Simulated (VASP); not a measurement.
# NiC (P1) in VASP: notebook

NiC is run at these levels: PBE; tasks: single point.

All numbers are computed with VASP 6.6.1; they aren't measurements. Logs are shortened: lines on timing, memory, paths and dates and some standing lists are left out, and cuts for length are marked.

**1. The cell of the first run**

The typed cell holds 8 atoms: a = 4.717 Å, b = 4.717 Å, c = 2.358 Å, α = 90.00°, β = 90.00°, γ = 90.00°.

**2. Single point, PBE, collinear spin, antiferromagnetic start**

INCAR

```
SYSTEM = NiC
ALGO     = Normal         ! electronic algorithm
EDIFF    = 1E-6           ! SCF threshold, eV
ENCUT    = 600            ! plane-wave cutoff, eV
GGA      = PE             ! functional
GGA_COMPAT= .FALSE.      
ISIF     = 2              ! what is computed and relaxed
ISMEAR   = -1             ! smearing method
ISPIN    = 2              ! spin polarisation
LASPH    = .TRUE.         ! aspherical terms in the spheres
LCHARG   = .FALSE.        ! write CHGCAR
LMAXMIX  = 4              ! l up to which the mixer works
LORBIT   = 11             ! projections on sites
LREAL    = .FALSE.        ! projectors in reciprocal space
LWAVE    = .FALSE.        ! write WAVECAR
MAGMOM   = 2 -2 -2 2 0 0 0 0 ! initial moments
NBANDS   = 42             ! bands
NELM     = 200            ! most SCF steps
PREC     = Accurate       ! precision mode
SIGMA    = 0.1            ! smearing width, eV
```

KPOINTS

```
k-points
0
G
  1 1 1
  0 0 0
```

POSCAR

```
NiC
1.0
    4.7168316108      0.0000000000      0.0000000000
    0.0000000000      4.7168316108      0.0000000000
    0.0000000000      0.0000000000      2.3584158049
Ni C
4 4
Direct
    0.0041960780     -0.0085882350      0.0172156860
   -0.0037254900      0.4968235290      0.0223137250
    0.4903137250     -0.0070980390      0.0170588240
    0.5069411760      0.5096078430      0.0263137250
    0.2468235290      0.2563921570      0.5105490200
    0.2600000000      0.7593725490      0.5264705880
    0.7589803920      0.2423529410      0.5108627450
    0.7417254900      0.7507450980      0.5294509800
```

Potentials or basis: VASP PAW PBE potentials, release 64 (Ni, C).

Command:

```sh
$ cat potpaw_PBE.64/Ni/POTCAR potpaw_PBE.64/C/POTCAR > POTCAR
$ mpirun -np 1 vasp_gam > vasp.out
```

OUTCAR:

```text
SYSTEM = NiC
   EDIFF = 1E-6
   ENCUT = 600
   GGA = PE
   ISIF = 2
   ISMEAR = -1
   ISPIN = 2
   LASPH = .TRUE.
   LORBIT = 11
   LREAL = .FALSE.
   NELM = 200
   PREC = Accurate

 ion  position               nearest neighbor table
   1  0.004  0.991  0.017-   6 2.00   7 2.02   6 2.02   8 2.04   7 2.04   5 2.06   8 2.07   5 2.07
                             3 2.29   2 2.33   2 2.38   3 2.42
   2  0.996  0.497  0.022-   5 2.00   7 2.01   5 2.03   7 2.04   8 2.06   8 2.08   6 2.11   6 2.12
                             4 2.31   1 2.33   1 2.38   4 2.41
   3  0.490  0.993  0.017-   6 1.93   6 1.96   8 2.01   8 2.04   5 2.05   5 2.07   7 2.08   7 2.10
                             4 2.28   1 2.29   1 2.42   4 2.44
   4  0.507  0.510  0.026-   8 1.97   8 1.98   6 2.03   6 2.03   5 2.06   7 2.08   5 2.10   7 2.12
                             3 2.28   2 2.31   2 2.41   3 2.44
   5  0.247  0.256  0.511-   2 2.00   2 2.03   3 2.05   1 2.06   4 2.06   3 2.07   1 2.07   4 2.10

   6  0.260  0.759  0.526-   3 1.93   3 1.96   1 2.00   1 2.02   4 2.03   4 2.03   2 2.11   2 2.12

   7  0.759  0.242  0.511-   2 2.01   1 2.02   2 2.04   1 2.04   4 2.08   3 2.08   3 2.10   4 2.12

   8  0.742  0.751  0.529-   4 1.97   4 1.98   3 2.01   1 2.04   3 2.04   2 2.06   1 2.07   2 2.08

  LATTYP: Found a simple tetragonal cell.
 ALAT       =     4.7168316108
 C/A-ratio  =     0.4999999999

  Lattice vectors:

 A1 = (   4.7168316108,   0.0000000000,   0.0000000000)
 A2 = (   0.0000000000,   4.7168316108,   0.0000000000)
 A3 = (   0.0000000000,   0.0000000000,   2.3584158049)

Analysis of symmetry for initial positions (statically):
=====================================================================
 Subroutine PRICEL returns:
 Original cell was already a primitive cell.

 Routine SETGRP: Setting up the symmetry group for a
 simple tetragonal supercell.

 Subroutine GETGRP returns: Found  1 space group operations
 (whereof  1 operations were pure point group operations)
 out of a pool of 16 trial point group operations.

The static configuration has the point symmetry C_1 .

Analysis of symmetry for dynamics (positions and initial velocities):
=====================================================================
 Subroutine PRICEL returns:
 Original cell was already a primitive cell.

 Routine SETGRP: Setting up the symmetry group for a
 simple tetragonal supercell.

 Subroutine GETGRP returns: Found  1 space group operations
 (whereof  1 operations were pure point group operations)
 out of a pool of 16 trial point group operations.

The dynamic configuration has the point symmetry C_1 .

Analysis of structural, dynamic, and magnetic symmetry:
=====================================================================
 Subroutine PRICEL returns:
 Original cell was already a primitive cell.

 Routine SETGRP: Setting up the symmetry group for a
 simple tetragonal supercell.

 Subroutine GETGRP returns: Found  1 space group operations
 (whereof  1 operations were pure point group operations)
 out of a pool of 16 trial point group operations.

The overall configuration has the point symmetry C_1 .

 Subroutine INISYM returns: Found  1 space group operations
 (whereof  1 operations are pure point group operations),
 and found     1 'primitive' translations

----------------------------------------------------------------------------------------

                                     Primitive cell

  volume of cell :      52.4712

  direct lattice vectors                    reciprocal lattice vectors
     4.716831611  0.000000000  0.000000000     0.212006720  0.000000000  0.000000000
     0.000000000  4.716831611  0.000000000     0.000000000  0.212006720  0.000000000
     0.000000000  0.000000000  2.358415805     0.000000000  0.000000000  0.424013441

  length of vectors
     4.716831611  4.716831611  2.358415805     0.212006720  0.212006720  0.424013441

  position of ions in fractional coordinates (direct lattice)
     0.004196078  0.991411765  0.017215686
     0.996274510  0.496823529  0.022313725
     0.490313725  0.992901961  0.017058824
     0.506941176  0.509607843  0.026313725
     0.246823529  0.256392157  0.510549020
     0.260000000  0.759372549  0.526470588
     0.758980392  0.242352941  0.510862745
     0.741725490  0.750745098  0.529450980

  ion indices of the primitive-cell ions
   primitive index   ion index
                 1           1
                 2           2
                 3           3
                 4           4
                 5           5
                 6           6
                 7           7
                 8           8

----------------------------------------------------------------------------------------

 KPOINTS: k-points

Automatic generation of k-mesh.
 Grid dimensions read from file:
 generate k-points for:    1    1    1

 Generating k-lattice:

  Cartesian coordinates                     Fractional coordinates (reciprocal lattice)
     0.212006720  0.000000000  0.000000000     1.000000000  0.000000000  0.000000000
     0.000000000  0.212006720  0.000000000     0.000000000  1.000000000  0.000000000
     0.000000000  0.000000000  0.424013441     0.000000000  0.000000000  1.000000000

  Length of vectors
     0.212006720  0.212006720  0.424013441

  Shift w.r.t. Gamma in fractional coordinates (k-lattice)
     0.000000000  0.000000000  0.000000000

 Subroutine IBZKPT returns following result:
 ===========================================

 Found      1 irreducible k-points:

 Following reciprocal coordinates:
            Coordinates               Weight
  0.000000  0.000000  0.000000      1.000000
   k-points           NKPTS =      1   k-points in BZ     NKDIM =      1   number of bands    NBANDS=     42
   number of dos      NEDOS =    301   number of ions     NIONS =      8
   total plane-waves  NPLWV =  32000
   dimension x,y,z NGX =    40 NGY =   40 NGZ =   20
   dimension x,y,z NGXF=    80 NGYF=   80 NGZF=   40
   ions per type =               4   4
   NGX,Y,Z   is equivalent  to a cutoff of  14.10, 14.10, 14.10 a.u.
   NGXF,Y,Z  is equivalent  to a cutoff of  28.20, 28.20, 28.20 a.u.
 SYSTEM =  NiC
   PREC   = accura    normal or accurate (medium, high low for compatibility)
   ISTART =      0    job   : 0-new  1-cont  2-samecut
   ICHARG =      2    charge: 1-file 2-atom 10-const
   ISPIN  =      2    spin polarized calculation?
   LNONCOLLINEAR =      F non collinear calculations
   LSORBIT =      F    spin-orbit coupling
   LASPH  =      T    aspherical Exc in radial PAW
   ENCUT  =  600.0 eV  44.10 Ry    6.64 a.u.   9.42  9.42  4.71*2*pi/ulx,y,z
   NELM   =    200;   NELMIN=  2; NELMDL= -5     # of ELM steps
   EDIFF  = 0.1E-05   stopping-criterion for ELM
   LREAL  =      F    real-space projection
   EDIFFG = 0.1E-04   stopping-criterion for IOM
   NSW    =      0    number of steps for IOM
   IBRION =     -1    ionic relax: 0-MD 1-quasi-New 2-CG
   NFREE  =      0    steps in history (QN), initial steepest desc. (CG)
   ISIF   =      2    stress and relaxation
   ISYM   =      2    0-nonsym 1-usesym 2-fastsym
   POTIM  = 0.5000    time-step for ionic-motion
   TEBEG  =    0.0;   TEEND  =   0.0 temperature during run
   PSTRESS=    0.0 pullay stress
   NELECT =      56.0000    total number of electrons
   NUPDOWN=      -1.0000    fix difference up-down
   EMIN   =  10.00;   EMAX   =-10.00  energy-range for DOS
   EFERMI =   0.00;   METHOD = LEGACY
   ISMEAR =    -1;   SIGMA  =   0.10  broadening in eV -4-tet -1-fermi 0-gaus
   EFERMI_NEDOS =   21; number of points for ismear=-14 and -15
   IALGO  =     38    algorithm
   IMIX   =      4    mixing-type and parameters
     AMIX     =   0.40;   BMIX     =  1.00
     AMIX_MAG =   1.60;   BMIX_MAG =  1.00
  volume/ion in A,a.u.               =       6.56        44.26
  Fermi-wavevector in a.u.,A,eV,Ry     =   1.673005  3.161520 38.081950  2.798944
  Thomas-Fermi vector in A             =   2.758052
   LORBIT       =     11    0 simple, 1 ext, 2 COOP (PROOUT), +10 PAW based schemes
   GGA     = PE    functional components
   LHFCALC =     F    Hartree Fock is set to
   AEXX    =    0.0000 exact exchange contribution
   IVDW    =     0    specifies the selected vdW correction
   LEPSILON=     F    determine dielectric tensor
   LRPA    =     F    only Hartree local field effects (RPA)
 spin polarized calculation
  energy-cutoff  :      600.00
  volume of cell :       52.47
 maximum number of plane-waves:       863
 NGX is ok and might be reduce to    40
   NGX = 19   NGY = 19   NGZ =  9

 number of electron      56.0000006 magnetization       0.0022606

 number of electron      56.0000006 magnetization      -0.0028030

 Free energy of the ion-electron system (eV)
  ---------------------------------------------------
  ext. energy  EPLUGINS =         0.00000000
  ---------------------------------------------------
  free energy    TOTEN  =       -46.21793567 eV

  energy without entropy =      -45.80956197  energy(sigma->0) =      -46.01374882

 E-fermi :  14.5393     XC(G=0): -14.8255

 val. band max:       14.4131546988   @ k =   0.0000   0.0000   0.0000
 cond. band min:      14.6400930697   @ k =   0.0000   0.0000   0.0000
 fundamental gap:      0.2269383709
 Fermi energy:        14.5393105468

 spin component 1

 k-point     1 :       0.0000    0.0000    0.0000
  band No.  band energies     occupation
      1      -4.2610      1.00000
      2       0.0325      1.00000
      3       0.0691      1.00000
      4       1.6300      1.00000
      5       3.1778      1.00000
      6       3.1820      1.00000
[... 32 lines left out ...]
     39      28.5706      0.00000
     40      28.9040      0.00000
 Fermi energy:        14.5393105468

 spin component 2

 k-point     1 :       0.0000    0.0000    0.0000
  band No.  band energies     occupation
      1      -4.2625      1.00000
      2       0.0324      1.00000
      3       0.0643      1.00000
      4       1.6272      1.00000
      5       3.1703      1.00000
      6       3.1916      1.00000
[... 32 lines left out ...]
     39      28.5663      0.00000
     40      28.9098      0.00000
 [bands above 40 left out]

------------------------ aborting loop because EDIFF is reached ----------------------------------------

  FORCE on cell =-STRESS in cart. coord.  units (eV):
  Direction    XX          YY          ZZ          XY          YZ          ZX
  --------------------------------------------------------------------------------------
  -------------------------------------------------------------------------------------
  Total       37.6823224     37.3781802      6.6058324     -0.6894208     -0.2648795      0.0503044
  in kB     1150.6072915   1141.3204900    201.7051619    -21.0510535     -8.0879373      1.5360155
  external PRESSURE =     831.2109812 kB  Pullay stress =       0.0000000 kB

 VOLUME and BASIS-vectors are now :
 -----------------------------------------------------------------------------
  energy-cutoff  :      600.00
  volume of cell :       52.47
      direct lattice vectors                 reciprocal lattice vectors
     4.716831611  0.000000000  0.000000000     0.212006720  0.000000000  0.000000000
     0.000000000  4.716831611  0.000000000     0.000000000  0.212006720  0.000000000
     0.000000000  0.000000000  2.358415805     0.000000000  0.000000000  0.424013441

 POSITION                                       TOTAL-FORCE (eV/Angst)
 -----------------------------------------------------------------------------------
      0.01979      4.67632      0.04060         2.054953     -2.714281     -0.423377
      4.69926      2.34343      0.05263        -1.299528      0.637530      0.030372
      2.31273      4.68335      0.04023        -2.556558     -2.082510     -0.165052
      2.39116      2.40373      0.06206         1.668553      3.712026      0.506243
      1.16423      1.20936      1.20409        -0.148189     -0.025519      0.343648
      1.22638      3.58183      1.24164        -0.326027      0.148170     -0.259498
      3.57998      1.14314      1.20483         0.101976      0.526646      0.273748
      3.49859      3.54114      1.24867         0.504821     -0.202063     -0.306085
 -----------------------------------------------------------------------------------
    total drift:                                0.000195      0.000039      0.000121

  FREE ENERGIE OF THE ION-ELECTRON SYSTEM (eV)
  ---------------------------------------------------
  free  energy   TOTEN  =       -46.2179356734 eV

  energy  without entropy=      -45.8095619669  energy(sigma->0) =      -46.01374882

 total charge

# of ion       s       p       d       tot
------------------------------------------
    1        0.694   0.775   8.806  10.275
    2        0.686   0.751   8.797  10.234
    3        0.706   0.800   8.806  10.312
    4        0.694   0.772   8.790  10.255
    5        0.822   1.471   0.000   2.293
    6        0.830   1.477   0.000   2.308
    7        0.821   1.470   0.000   2.292
    8        0.828   1.475   0.000   2.303
--------------------------------------------------
tot          6.081   8.991  35.199  50.271

 magnetization (x)

# of ion       s       p       d       tot
------------------------------------------
    1       -0.000  -0.000   0.008   0.007
    2        0.000  -0.000  -0.009  -0.009
    3        0.000  -0.000   0.003   0.003
    4       -0.000  -0.000   0.002   0.002
    5        0.000   0.000   0.000   0.001
    6        0.000   0.001   0.000   0.001
    7       -0.000  -0.002   0.000  -0.002
    8       -0.000  -0.003   0.000  -0.003
--------------------------------------------------
tot         -0.000  -0.005   0.003  -0.001
```

Run time: 3.2 min. Hardware: 1 thread of Intel Xeon 8259CL, shared host; peak memory 0.2 GiB.

What came out:

```
Free energy                                           : -46.2179 eV
Pressure                                              : 83.1 GPa
Largest force                                         : 4.101 eV/Å
Band gap on the k mesh                                : 0.23 eV
Net moment                                            : 0.00 μB per cell
Valence electrons inside the program's atomic spheres : Ni 10.28, 10.23, 10.31, 10.26; C 2.29, 2.31, 2.30
```

Forces on the atoms (eV/Å):
```
Ni   2.055 -2.714 -0.423
Ni  -1.300  0.638  0.030
Ni  -2.557 -2.083 -0.165
Ni   1.669  3.712  0.506
C   -0.148 -0.026  0.344
C   -0.326  0.148 -0.259
C    0.102  0.527  0.274
C    0.505 -0.202 -0.306
```

Stress tensor (GPa, compression positive):
```
115.06  -2.11   0.15
 -2.11 114.13  -0.81
  0.15  -0.81  20.17
```

Caveat: the k points lie up to 2.66 Å⁻¹ apart; the starting moments collapsed, and a magnetic state may lie lower; forces of over 1 eV/Å act on the atoms, so gaps and moduli don't describe the material at rest.

(Continued in part 2 of 2.)
